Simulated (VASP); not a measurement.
# Hf2Ge3 (P4mm) in VASP: single point with PBE

Aim: the single point of Hf2Ge3 with PBE.

Program: VASP 6.6.1. These are calculated values, not measurements. Logs are shortened: lines on timing, memory, paths and dates and some standing lists are left out, and cuts for length are marked.

**1. The cell of the first run**

Symmetry: P4mm, No. 99, tetragonal system. Conventional cell: a = 4.446 Å, b = 4.446 Å, c = 5.744 Å, α = 90.00°, β = 90.00°, γ = 90.00°. Hf (site symmetry 2mm) has 4 Ge at 2.72 to 3.03 Å and 4 Hf at 3.14 Å within 3.6 Å. Ge (site symmetry 2mm) has 6 Ge at 2.66 to 3.14 Å and 2 Hf at 2.72 to 3.03 Å within 3.5 Å. Ge (site symmetry 4mm) has 4 Ge at 2.66 Å and 4 Hf at 2.72 Å within 3.5 Å.

The cell was generated, and may not be a known phase.

**2. Single point, PBE**

INCAR

```
ALGO = Normal
EDIFF = 1E-6
ENCUT = 500
GGA = PE
GGA_COMPAT = False
ISIF = 2
ISMEAR = 0
LASPH = True
LCHARG = False
LREAL = False
LWAVE = False
NBANDS = 39
NELM = 120
PREC = Accurate
SIGMA = 0.2
```

KPOINTS

```
k-points
0
Gamma
  4 4 3
```

POSCAR

```
Hf2Ge3
1.0
    4.4462064427      0.0000000000      0.0000000000
    0.0000000000      4.4462064427      0.0000000000
    0.0000000000      0.0000000000      5.7444211793
Hf Ge
2 3
Direct
    0.5000000000      0.0000000000      0.0095088031
    0.0000000000      0.5000000000      0.0095088031
    0.5000000000      0.0000000000      0.5363376243
    0.0000000000      0.5000000000      0.5363376243
    0.5000000000      0.5000000000      0.2813890452
```

Potentials or basis: VASP PAW PBE potentials, release 64 (Hf_pv, Ge_d).

The run is started by

```sh
> cat potpaw_PBE.64/Hf_pv/POTCAR potpaw_PBE.64/Ge_d/POTCAR > POTCAR
> mpirun -np 1 vasp_std > vasp.out
```

OUTCAR:

```text
EDIFF = 1E-6
   ENCUT = 500
   GGA = PE
   ISIF = 2
   ISMEAR = 0
   LASPH = True
   LREAL = False
   NELM = 120
   PREC = Accurate

 ion  position               nearest neighbor table
   1  0.500  0.000  0.010-   5 2.72   5 2.72   3 2.72   3 3.03   2 3.14   2 3.14   2 3.14   2 3.14

   2  0.000  0.500  0.010-   5 2.72   5 2.72   4 2.72   4 3.03   1 3.14   1 3.14   1 3.14   1 3.14

   3  0.500  0.000  0.536-   5 2.66   5 2.66   1 2.72   1 3.03
   4  0.000  0.500  0.536-   5 2.66   5 2.66   2 2.72   2 3.03
   5  0.500  0.500  0.281-   3 2.66   4 2.66   3 2.66   4 2.66   1 2.72   1 2.72   2 2.72   2 2.72

  LATTYP: Found a simple tetragonal cell.
 ALAT       =     4.4462064427
 C/A-ratio  =     1.2919825594

  Lattice vectors:

 A1 = (   4.4462064427,   0.0000000000,   0.0000000000)
 A2 = (   0.0000000000,   4.4462064427,   0.0000000000)
 A3 = (   0.0000000000,   0.0000000000,   5.7444211793)

Analysis of symmetry for initial positions (statically):
=====================================================================
 Subroutine PRICEL returns:
 Original cell was already a primitive cell.

 Routine SETGRP: Setting up the symmetry group for a
 simple tetragonal supercell.

 Subroutine GETGRP returns: Found  8 space group operations
 (whereof  8 operations were pure point group operations)
 out of a pool of 16 trial point group operations.

The static configuration has the point symmetry C_4v.

Analysis of symmetry for dynamics (positions and initial velocities):
=====================================================================
 Subroutine PRICEL returns:
 Original cell was already a primitive cell.

 Routine SETGRP: Setting up the symmetry group for a
 simple tetragonal supercell.

 Subroutine GETGRP returns: Found  8 space group operations
 (whereof  8 operations were pure point group operations)
 out of a pool of 16 trial point group operations.

The dynamic configuration has the point symmetry C_4v.

 Subroutine INISYM returns: Found  8 space group operations
 (whereof  8 operations are pure point group operations),
 and found     1 'primitive' translations

----------------------------------------------------------------------------------------

                                     Primitive cell

  volume of cell :     113.5600
[... 79 lines left out ...]
   LASPH  =      T    aspherical Exc in radial PAW
   ENCUT  =  500.0 eV  36.75 Ry    6.06 a.u.   8.11  8.11 10.47*2*pi/ulx,y,z
   NELM   =    120;   NELMIN=  2; NELMDL= -5     # of ELM steps
   EDIFF  = 0.1E-05   stopping-criterion for ELM
   LREAL  =      F    real-space projection
   EDIFFG = 0.1E-04   stopping-criterion for IOM
   NSW    =      0    number of steps for IOM
   IBRION =     -1    ionic relax: 0-MD 1-quasi-New 2-CG
   NFREE  =      0    steps in history (QN), initial steepest desc. (CG)
   ISIF   =      2    stress and relaxation
   ISYM   =      2    0-nonsym 1-usesym 2-fastsym
   POTIM  = 0.5000    time-step for ionic-motion
   TEBEG  =    0.0;   TEEND  =   0.0 temperature during run
   PSTRESS=    0.0 pullay stress
   NELECT =      62.0000    total number of electrons
   NUPDOWN=      -1.0000    fix difference up-down
   EMIN   =  10.00;   EMAX   =-10.00  energy-range for DOS
   EFERMI =   0.00;   METHOD = LEGACY
   ISMEAR =     0;   SIGMA  =   0.20  broadening in eV -4-tet -1-fermi 0-gaus
   EFERMI_NEDOS =   21; number of points for ismear=-14 and -15
   IALGO  =     38    algorithm
   IMIX   =      4    mixing-type and parameters
     AMIX     =   0.40;   BMIX     =  1.00
     AMIX_MAG =   1.60;   BMIX_MAG =  1.00
  volume/ion in A,a.u.               =      22.71       153.27
  Fermi-wavevector in a.u.,A,eV,Ry     =   1.338023  2.528497 24.358583  1.790305
  Thomas-Fermi vector in A             =   2.466526
   LORBIT       =      0    0 simple, 1 ext, 2 COOP (PROOUT), +10 PAW based schemes
   GGA     = PE    functional components
   LHFCALC =     F    Hartree Fock is set to
   AEXX    =    0.0000 exact exchange contribution
   IVDW    =     0    specifies the selected vdW correction
   LEPSILON=     F    determine dielectric tensor
   LRPA    =     F    only Hartree local field effects (RPA)
 non-spin polarized calculation
 Gauss-broadening in eV      SIGMA  =   0.20
  energy-cutoff  :      500.00
  volume of cell :      113.56
 maximum number of plane-waves:      2905
   NGX = 17   NGY = 17   NGZ = 21

 number of electron      62.0000081 magnetization

 Free energy of the ion-electron system (eV)
  ---------------------------------------------------
  ext. energy  EPLUGINS =         0.00000000
  ---------------------------------------------------
  free energy    TOTEN  =       -31.57478074 eV

  energy without entropy =      -31.45100911  energy(sigma->0) =      -31.51289492

 E-fermi :   4.9497     XC(G=0): -10.5775

 val. band max:        4.9078545363   @ k =   0.2500   0.2500   0.3333
 cond. band min:       4.9582622828   @ k =   0.2500   0.2500   0.0000
 fundamental gap:      0.0504077465
 Fermi energy:         4.9497438008

 k-point     1 :       0.0000    0.0000    0.0000
  band No.  band energies     occupation
      1     -26.1339      2.00000
      2     -26.1316      2.00000
      3     -26.1316      2.00000
      4     -26.0348      2.00000
      5     -25.7211      2.00000
      6     -25.7211      2.00000
[... 493 lines left out ...]
     38       8.9700      0.00000
     39       9.3052      0.00000

------------------------ aborting loop because EDIFF is reached ----------------------------------------

  FORCE on cell =-STRESS in cart. coord.  units (eV):
  Direction    XX          YY          ZZ          XY          YZ          ZX
  --------------------------------------------------------------------------------------
  -------------------------------------------------------------------------------------
  Total       -0.2435392     -0.2435392     -0.2232794      0.0000000      0.0000000      0.0000000
  in kB       -3.4360061     -3.4360061     -3.1501685      0.0000000      0.0000000      0.0000000
  external PRESSURE =      -3.3407269 kB  Pullay stress =       0.0000000 kB

 VOLUME and BASIS-vectors are now :
 -----------------------------------------------------------------------------
  energy-cutoff  :      500.00
  volume of cell :      113.56
      direct lattice vectors                 reciprocal lattice vectors
     4.446206443  0.000000000  0.000000000     0.224910834  0.000000000  0.000000000
     0.000000000  4.446206443  0.000000000     0.000000000  0.224910834  0.000000000
     0.000000000  0.000000000  5.744421179     0.000000000  0.000000000  0.174081943

 POSITION                                       TOTAL-FORCE (eV/Angst)
 -----------------------------------------------------------------------------------
      2.22310      0.00000      0.05462         0.000000     -0.000000     -0.010090
      0.00000      2.22310      0.05462         0.000000     -0.000000     -0.010090
      2.22310      0.00000      3.08095         0.000000      0.000000     -0.011509
      0.00000      2.22310      3.08095        -0.000000     -0.000000     -0.011509
      2.22310      2.22310      1.61642         0.000000      0.000000      0.043197
 -----------------------------------------------------------------------------------
    total drift:                                0.000000      0.000000     -0.000506

  FREE ENERGIE OF THE ION-ELECTRON SYSTEM (eV)
  ---------------------------------------------------
  free  energy   TOTEN  =       -31.5747807379 eV

  energy  without entropy=      -31.4510091080  energy(sigma->0) =      -31.51289492
```

Wall time 30 s (1 thread of Intel Xeon 8481C, shared host); peak memory 0.21 GiB.

What came out:

- Free energy: -31.5748 eV
- Pressure: -0.3 GPa
- Largest force: 0.043 eV/Å
- Band gap on the k mesh: zero (bands 31 and 32 overlap by 0.74 eV)

Forces in eV/Å, atoms in the order of the input:
```
Hf   0.000  0.000 -0.010
Hf   0.000  0.000 -0.010
Ge   0.000  0.000 -0.012
Ge   0.000  0.000 -0.012
Ge   0.000  0.000  0.043
```

Caveat: the k points lie up to 0.36 Å⁻¹ apart, too coarse for converged energies and pressures of a metal; spin-orbit coupling is left out, which moves the levels of the heavy elements.

The gap in the log of VASP goes by the Fermi energy; the results here count the filled bands.